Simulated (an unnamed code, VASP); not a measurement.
BeTe in VASP and in the unnamed code

The input INCAR:

```
PREC = Accurate ; ENCUT = 600
EDIFF = 1E-6 ; ISMEAR = -1
SIGMA = 0.05 ; LREAL = False
LASPH = True ; NELM = 120
ALGO = Normal ; ISIF = 2
LWAVE = False ; LCHARG = False
GGA = PE ; NBANDS = 11
GGA_COMPAT = False
```

File KPOINTS:

```
regular mesh
0
Gamma
  9 9 9
```

File POSCAR:

```
BeTe
1.0
    0.0000000000      2.6255944431      2.6255944431
    2.6255944431      0.0000000000      2.6255944431
    2.6255944431      2.6255944431      0.0000000000
Be Te
1 1
Direct
    0.5000000000      0.5000000000      0.5000000000
    0.0000000000      0.0000000000      0.0000000000
```

Contents of input.yaml:

```yaml
crystal:
  lattice:
    - [0.0, 2.6255944431, 2.6255944431]
    - [2.6255944431, 0.0, 2.6255944431]
    - [2.6255944431, 2.6255944431, 0.0]
  atoms:
    - { symbol: Be, position: [0.5, 0.5, 0.5] }
    - { symbol: Te, position: [0.0, 0.0, 0.0] }
hamiltonian:
  xc: pbe
  pseudopotentials: { kind: paw, paw: { folder: soft_1 } }
kpoints:
  mp_grid: { grid: [9, 9, 9] }
scf:
  occupations: { method: fermi_dirac, width: 0.05 }
output:
  forces: true
  stress: true
  eigenvalues: true
```

Alike in both runs: task single point; functional PBE; k mesh 9 × 9 × 9; occupations fermi-dirac, width 0.05 eV; no spin polarisation.

|  | VASP | unnamed code |
| --- | --- | --- |
| version | VASP 6.6.1 | unnamed code |
| potentials or method | VASP PAW PBE potentials, release 64 (Be, Te) | unnamed-code PAW soft_1 |
| plane-wave cutoff (eV) | 600 | 420 |
| valence electrons in the cell | 8 | 18 |

```csv
,VASP,unnamed code,unnamed code less VASP
gap on the k mesh at the Fermi level (eV),none,none,-
pressure (GPa),4.7,4.6,-0.09
```

A gap of «none» marks a metal or a gap that the smearing closes. With one functional, cell and mesh, what is left measures potentials, basis and numerics. VASP's potentials hold 8 valence electrons a cell and the unnamed code's 18, so a difference there can come from the potentials and not from the codes.

Neither program's run includes spin-orbit coupling.

Run times:

- unnamed code: 0.84 s of wall time on 1 thread of an Intel Xeon at 2.3 GHz, started by `dft run input.yaml --threads 1 --pin off --max-ram 3584MiB --backend cpu --events-out ev --progress --plain --runs-dir out`.

Each time is that of a single run on a host shared with other jobs, which can slow it. A time includes anything else that the run computed. The unnamed code was a development build. These times show the scale of the cost.
